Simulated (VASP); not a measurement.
# H11C20F in VASP: single point with PBE

Aim: the single point of H11C20F with PBE.

Program: VASP 6.6.1. These are calculated values, not measurements. Logs are shortened: lines on timing, memory, paths and dates and some standing lists are left out, and cuts for length are marked.

### 1 The cell of the first run

The cell holds a slab with vacuum, 32 atoms: a = 5.049 Å, b = 5.049 Å, c = 17.136 Å, α = 90.00°, β = 90.00°, γ = 90.00°.

### 2 Single point, PBE

Input file INCAR:

```
PREC = Accurate
ENCUT = 520
EDIFF = 1E-6
ISMEAR = 0
SIGMA = 0.02
LREAL = Auto
LASPH = True
NELM = 120
ALGO = Normal
ISIF = 2
LWAVE = False
LCHARG = False
GGA = PE
NBANDS = 71
GGA_COMPAT = False
NELMDL = -8
```

Input file KPOINTS:

```
Automatic mesh
0
Gamma
  2 2 1
```

Input file POSCAR:

```
H11C20F
1.0
    5.0487420000      0.0000000000      0.0000000000
    0.0000000000      5.0487420000      0.0000000000
    0.0000000000      0.0000000000     17.1355610000
H C F
11 20 1
Direct
    0.4277868800      0.0000000000      0.0583581700
    0.0722131600      0.0000000000      0.0583581700
    0.9277869200      0.0000000000      0.0583581700
    0.5722132000      0.0000000000      0.0583581700
    0.4277868800      0.5000000400      0.0583581700
    0.0722131600      0.5000000400      0.0583581700
    0.9277869200      0.5000000400      0.0583581700
    0.5722132000      0.5000000400      0.0583581700
    0.7499700028      0.0059788841      0.3594005902
    0.2499952241      0.4900370400      0.3595851361
    0.7499987163      0.4967647097      0.3592074828
    0.2500000200      0.0000000000      0.0953981000
    0.7500000600      0.0000000000      0.0953981000
    0.2500000200      0.5000000400      0.0953981000
    0.7500000600      0.5000000400      0.0953981000
    0.2500000200      0.2500000200      0.1474827700
    0.7500000600      0.2500000200      0.1474827700
    0.2500000200      0.7500000600      0.1474827700
    0.7500000600      0.7500000600      0.1474827700
    0.0002009714      0.2505081856      0.1958148810
    0.4997968439      0.2505082044      0.1958161925
   -0.0001230078      0.7498905160      0.2036060887
    0.5001188512      0.7498941000      0.2036043852
   -0.0008542218      0.0161993604      0.2525332794
    0.5008595289      0.0161973643      0.2525351566
   -0.0000769760      0.4839557521      0.2526232151
    0.5000830544      0.4839608234      0.2526249323
    0.2499997023      0.0908611463      0.2987159385
    0.7500040428      0.0894938525      0.3004630316
    0.2500014480      0.4126524246      0.2997686522
    0.7500044901      0.4125442986      0.3001156916
    1.2499889883      0.9850362572      0.3747574627
```

Potentials or basis: VASP PAW PBE potentials, release 64 (H, C, F).

Run with:

```
cat potpaw_PBE.64/H/POTCAR potpaw_PBE.64/C/POTCAR potpaw_PBE.64/F/POTCAR > POTCAR
mpirun -np 1 vasp_std > vasp.out
```

OUTCAR:

```text
PREC = Accurate
   ENCUT = 520
   EDIFF = 1E-6
   ISMEAR = 0
   LREAL = Auto
   LASPH = True
   NELM = 120
   ISIF = 2
   GGA = PE
   NELMDL = -8

 ion  position               nearest neighbor table
   1  0.428  0.000  0.058-   4 0.73  12 1.10
   2  0.072  0.000  0.058-   3 0.73  12 1.10
   3  0.928  0.000  0.058-   2 0.73  13 1.10
   4  0.572  0.000  0.058-   1 0.73  13 1.10
   5  0.428  0.500  0.058-   8 0.73  14 1.10
   6  0.072  0.500  0.058-   7 0.73  14 1.10
   7  0.928  0.500  0.058-   6 0.73  15 1.10
   8  0.572  0.500  0.058-   5 0.73  15 1.10
   9  0.750  0.006  0.359-  29 1.09
  10  0.250  0.490  0.360-  30 1.10
  11  0.750  0.497  0.359-  31 1.10
  12  0.250  0.000  0.095-   1 1.10   2 1.10  18 1.55  16 1.55
  13  0.750  0.000  0.095-   4 1.10   3 1.10  19 1.55  17 1.55
  14  0.250  0.500  0.095-   5 1.10   6 1.10  18 1.55  16 1.55
  15  0.750  0.500  0.095-   8 1.10   7 1.10  19 1.55  17 1.55
  16  0.250  0.250  0.147-  20 1.51  21 1.51  12 1.55  14 1.55
  17  0.750  0.250  0.147-  20 1.51  21 1.51  13 1.55  15 1.55
[... 12 lines left out ...]
  30  0.250  0.413  0.300-  10 1.10  26 1.54  27 1.54  28 1.62
  31  0.750  0.413  0.300-  11 1.10  26 1.54  27 1.54  29 1.63
  32  0.250  0.985  0.375-  28 1.41

  LATTYP: Found a simple tetragonal cell.
 ALAT       =     5.0487420000
 C/A-ratio  =     3.3940258781

  Lattice vectors:

 A1 = (   5.0487420000,   0.0000000000,   0.0000000000)
 A2 = (   0.0000000000,   5.0487420000,   0.0000000000)
 A3 = (   0.0000000000,   0.0000000000,  17.1355610000)

Analysis of symmetry for initial positions (statically):
=====================================================================
 Subroutine PRICEL returns:
 Original cell was already a primitive cell.

 Routine SETGRP: Setting up the symmetry group for a
 simple tetragonal supercell.

 Subroutine GETGRP returns: Found  1 space group operations
 (whereof  1 operations were pure point group operations)
 out of a pool of 16 trial point group operations.

The static configuration has the point symmetry C_1 .

Analysis of symmetry for dynamics (positions and initial velocities):
=====================================================================
 Subroutine PRICEL returns:
 Original cell was already a primitive cell.

 Routine SETGRP: Setting up the symmetry group for a
 simple tetragonal supercell.

 Subroutine GETGRP returns: Found  1 space group operations
 (whereof  1 operations were pure point group operations)
 out of a pool of 16 trial point group operations.

The dynamic configuration has the point symmetry C_1 .

 Subroutine INISYM returns: Found  1 space group operations
 (whereof  1 operations are pure point group operations),
 and found     1 'primitive' translations

----------------------------------------------------------------------------------------

                                     Primitive cell

  volume of cell :     436.7820

  direct lattice vectors                    reciprocal lattice vectors
     5.048742000  0.000000000  0.000000000     0.198069143  0.000000000  0.000000000
     0.000000000  5.048742000  0.000000000     0.000000000  0.198069143  0.000000000
     0.000000000  0.000000000 17.135561000     0.000000000  0.000000000  0.058358171

  length of vectors
     5.048742000  5.048742000 17.135561000     0.198069143  0.198069143  0.058358171

  position of ions in fractional coordinates (direct lattice)
     0.427786880  0.000000000  0.058358170
     0.072213160  0.000000000  0.058358170
     0.927786920  0.000000000  0.058358170
     0.572213200  0.000000000  0.058358170
     0.427786880  0.500000040  0.058358170
     0.072213160  0.500000040  0.058358170
[... 24 lines left out ...]
     0.750004490  0.412544299  0.300115692
     0.249988988  0.985036257  0.374757463

  ion indices of the primitive-cell ions
   primitive index   ion index
                 1           1
                 2           2
                 3           3
                 4           4
                 5           5
                 6           6
[... 24 lines left out ...]
                31          31
                32          32

----------------------------------------------------------------------------------------

 KPOINTS: Automatic mesh

Automatic generation of k-mesh.
 Grid dimensions read from file:
 generate k-points for:    2    2    1

 Generating k-lattice:

  Cartesian coordinates                     Fractional coordinates (reciprocal lattice)
     0.099034571  0.000000000  0.000000000     0.500000000  0.000000000  0.000000000
     0.000000000  0.099034571  0.000000000     0.000000000  0.500000000  0.000000000
     0.000000000  0.000000000  0.058358171     0.000000000  0.000000000  1.000000000

  Length of vectors
     0.099034571  0.099034571  0.058358171

  Shift w.r.t. Gamma in fractional coordinates (k-lattice)
     0.000000000  0.000000000  0.000000000

 Subroutine IBZKPT returns following result:
 ===========================================

 Found      4 irreducible k-points:

 Following reciprocal coordinates:
            Coordinates               Weight
  0.000000  0.000000  0.000000      1.000000
  0.500000  0.000000  0.000000      1.000000
  0.000000  0.500000  0.000000      1.000000
  0.500000  0.500000  0.000000      1.000000
   k-points           NKPTS =      4   k-points in BZ     NKDIM =      4   number of bands    NBANDS=     71
   number of dos      NEDOS =    301   number of ions     NIONS =     32
   total plane-waves  NPLWV = 204800
   dimension x,y,z NGX =    40 NGY =   40 NGZ =  128
   dimension x,y,z NGXF=    80 NGYF=   80 NGZF=  256
   ions per type =              11  20   1
   NGX,Y,Z   is equivalent  to a cutoff of  13.17, 13.17, 12.42 a.u.
   NGXF,Y,Z  is equivalent  to a cutoff of  26.34, 26.34, 24.84 a.u.
 SYSTEM =  unknown system
   PREC   = accura    normal or accurate (medium, high low for compatibility)
   ISTART =      0    job   : 0-new  1-cont  2-samecut
   ICHARG =      2    charge: 1-file 2-atom 10-const
   ISPIN  =      1    spin polarized calculation?
   LNONCOLLINEAR =      F non collinear calculations
   LSORBIT =      F    spin-orbit coupling
   LASPH  =      T    aspherical Exc in radial PAW
   ENCUT  =  520.0 eV  38.22 Ry    6.18 a.u.   9.39  9.39 31.86*2*pi/ulx,y,z
   NELM   =    120;   NELMIN=  2; NELMDL= -8     # of ELM steps
   EDIFF  = 0.1E-05   stopping-criterion for ELM
   LREAL  =      T    real-space projection
   EDIFFG = 0.1E-04   stopping-criterion for IOM
   NSW    =      0    number of steps for IOM
   IBRION =     -1    ionic relax: 0-MD 1-quasi-New 2-CG
   NFREE  =      0    steps in history (QN), initial steepest desc. (CG)
   ISIF   =      2    stress and relaxation
   ISYM   =      2    0-nonsym 1-usesym 2-fastsym
   POTIM  = 0.5000    time-step for ionic-motion
   TEBEG  =    0.0;   TEEND  =   0.0 temperature during run
   PSTRESS=    0.0 pullay stress
   NELECT =      98.0000    total number of electrons
   NUPDOWN=      -1.0000    fix difference up-down
   EMIN   =  10.00;   EMAX   =-10.00  energy-range for DOS
   EFERMI =   0.00;   METHOD = LEGACY
   ISMEAR =     0;   SIGMA  =   0.02  broadening in eV -4-tet -1-fermi 0-gaus
   EFERMI_NEDOS =   21; number of points for ismear=-14 and -15
   IALGO  =     38    algorithm
   IMIX   =      4    mixing-type and parameters
     AMIX     =   0.40;   BMIX     =  1.00
     AMIX_MAG =   1.60;   BMIX_MAG =  1.00
  volume/ion in A,a.u.               =      13.65        92.11
  Fermi-wavevector in a.u.,A,eV,Ry     =   0.994784  1.879868 13.464250  0.989594
  Thomas-Fermi vector in A             =   2.126759
   LORBIT       =      0    0 simple, 1 ext, 2 COOP (PROOUT), +10 PAW based schemes
   GGA     = PE    functional components
   LHFCALC =     F    Hartree Fock is set to
   AEXX    =    0.0000 exact exchange contribution
   IVDW    =     0    specifies the selected vdW correction
   LEPSILON=     F    determine dielectric tensor
   LRPA    =     F    only Hartree local field effects (RPA)
 non-spin polarized calculation
 Gauss-broadening in eV      SIGMA  =   0.02
  energy-cutoff  :      520.00
  volume of cell :      436.78
 maximum number of plane-waves:     11780
 NGX is ok and might be reduce to    40
   NGX = 19   NGY = 19   NGZ = 63

 number of electron      98.0000006 magnetization

 Free energy of the ion-electron system (eV)
  ---------------------------------------------------
  ext. energy  EPLUGINS =         0.00000000
  ---------------------------------------------------
  free energy    TOTEN  =      -210.65098985 eV

  energy without entropy =     -210.65098985  energy(sigma->0) =     -210.65098985

 E-fermi :   0.8961     XC(G=0):  -5.2125

 val. band max:        0.7359457739   @ k =   0.0000   0.5000   0.0000
 cond. band min:       2.8126794231   @ k =   0.0000   0.0000   0.0000
 fundamental gap:      2.0767336492
 Fermi energy:         0.8961441332

 k-point     1 :       0.0000    0.0000    0.0000
  band No.  band energies     occupation
      1     -25.4706      2.00000
      2     -20.3955      2.00000
      3     -18.1558      2.00000
      4     -16.2344      2.00000
      5     -15.8505      2.00000
      6     -15.8008      2.00000
[... 53 lines left out ...]
     60       6.1160      0.00000
     61       6.3968      0.00000

 k-point     2 :       0.5000    0.0000    0.0000
  band No.  band energies     occupation
      1     -25.4669      2.00000
      2     -19.2735      2.00000
      3     -19.2592      2.00000
      4     -17.0576      2.00000
      5     -17.0359      2.00000
      6     -14.7571      2.00000
[... 53 lines left out ...]
     60       6.5195      0.00000
     61       6.5267      0.00000

 k-point     3 :       0.0000    0.5000    0.0000
  band No.  band energies     occupation
      1     -25.4675      2.00000
      2     -19.8122      2.00000
      3     -18.5977      2.00000
      4     -17.4392      2.00000
      5     -16.1560      2.00000
      6     -15.7257      2.00000
[... 53 lines left out ...]
     60       6.5512      0.00000
     61       6.5842      0.00000

 k-point     4 :       0.5000    0.5000    0.0000
  band No.  band energies     occupation
      1     -25.4642      2.00000
      2     -18.7125      2.00000
      3     -18.6768      2.00000
      4     -17.4694      2.00000
      5     -17.4681      2.00000
      6     -16.3473      2.00000
[... 53 lines left out ...]
     60       6.5266      0.00000
     61       6.6392      0.00000
 [bands above 61 left out]

------------------------ aborting loop because EDIFF is reached ----------------------------------------

  FORCE on cell =-STRESS in cart. coord.  units (eV):
  Direction    XX          YY          ZZ          XY          YZ          ZX
  --------------------------------------------------------------------------------------
  -------------------------------------------------------------------------------------
  Total       71.6409220     -5.7479051     -4.0796685     -0.0005027     -0.1093665      0.0007310
  in kB      262.7889295    -21.0841204    -14.9647953     -0.0018438     -0.4011715      0.0026814
  external PRESSURE =      75.5800046 kB  Pullay stress =       0.0000000 kB

 VOLUME and BASIS-vectors are now :
 -----------------------------------------------------------------------------
  energy-cutoff  :      520.00
  volume of cell :      436.78
      direct lattice vectors                 reciprocal lattice vectors
     5.048742000  0.000000000  0.000000000     0.198069143  0.000000000  0.000000000
     0.000000000  5.048742000  0.000000000     0.000000000  0.198069143  0.000000000
     0.000000000  0.000000000 17.135561000     0.000000000  0.000000000  0.058358171

 POSITION                                       TOTAL-FORCE (eV/Angst)
 -----------------------------------------------------------------------------------
      2.15979      0.00000      1.00000        -8.960565     -0.041638      0.073978
      0.36459      0.00000      1.00000         8.960545     -0.041617      0.073975
      4.68416      0.00000      1.00000        -8.959584     -0.043513      0.074395
      2.88896      0.00000      1.00000         8.959525     -0.043535      0.074412
      2.15979      2.52437      1.00000        -8.956965      0.042797      0.072794
      0.36459      2.52437      1.00000         8.956947      0.042800      0.072799
[... 24 lines left out ...]
      3.78658      2.08283      5.14265        -0.000341     -0.002901     -0.000017
      1.26213      4.97319      6.42168         0.000075     -0.105724      0.270047
 -----------------------------------------------------------------------------------
    total drift:                                0.000634      0.008980     -0.008408

  FREE ENERGIE OF THE ION-ELECTRON SYSTEM (eV)
  ---------------------------------------------------
  free  energy   TOTEN  =      -210.6509898499 eV

  energy  without entropy=     -210.6509898499  energy(sigma->0) =     -210.65098985
```

Wall time 5.2 min (1 thread of Intel Xeon 8481C, shared host); peak memory 0.5 GiB.

What came out:

* Free energy: -210.6510 eV
* Largest force: 8.961 eV/Å
* Band gap on the k mesh: 2.08 eV (least direct gap 2.11 eV)

Forces in eV/Å, atoms in the order of the input:
```
H   -8.961 -0.042  0.074
H    8.961 -0.042  0.074
H   -8.960 -0.044  0.074
H    8.960 -0.044  0.074
H   -8.957  0.043  0.073
H    8.957  0.043  0.073
H   -8.954  0.041  0.072
H    8.954  0.041  0.072
H    0.001 -0.008  0.017
H    0.000  0.002  0.017
H    0.000  0.007  0.016
C    0.000 -0.136  0.952
C    0.000 -0.136  0.952
C    0.000  0.134  0.958
C    0.000  0.126  0.974
C    0.000  0.020 -2.854
C    0.000 -0.048 -2.784
C    0.000  0.020  0.538
C    0.000  0.015  0.534
C    0.004  0.006 -0.006
C   -0.003  0.006 -0.006
C    0.004 -0.003  0.015
C   -0.003 -0.004  0.018
C   -0.001 -0.036  0.004
C    0.001 -0.035  0.002
C   -0.003  0.035  0.007
C    0.002  0.034  0.006
C    0.000  0.099 -0.240
C   -0.001  0.008  0.013
C    0.000  0.005  0.011
C    0.000 -0.003  0.000
F    0.000 -0.106  0.270
```

Levels at points of the mesh, in eV from the valence-band top:
| k point | band 46 | band 47 | band 48 | band 49 | band 50 | band 51 | band 52 | band 53 |
| --- | --- | --- | --- | --- | --- | --- | --- | --- |
| (0.00, 0.00, 0.00) | -2.55 | -2.38 | -0.51 | -0.04 | 2.08 | 2.97 | 3.93 | 3.99 |
| (0.50, 0.00, 0.00) | -2.31 | -2.28 | -2.20 | -2.17 | 3.34 | 3.34 | 3.99 | 4.31 |
| (0.00, 0.50, 0.00) | -2.94 | -2.33 | -0.24 | 0.00 | 3.05 | 3.08 | 3.73 | 3.84 |
| (0.50, 0.50, 0.00) | -3.00 | -2.99 | -2.58 | -2.45 | 4.13 | 4.14 | 4.20 | 4.20 |

Caveat: the k points lie up to 0.62 Å⁻¹ apart; there is no dipole correction, which matters where the two faces differ.
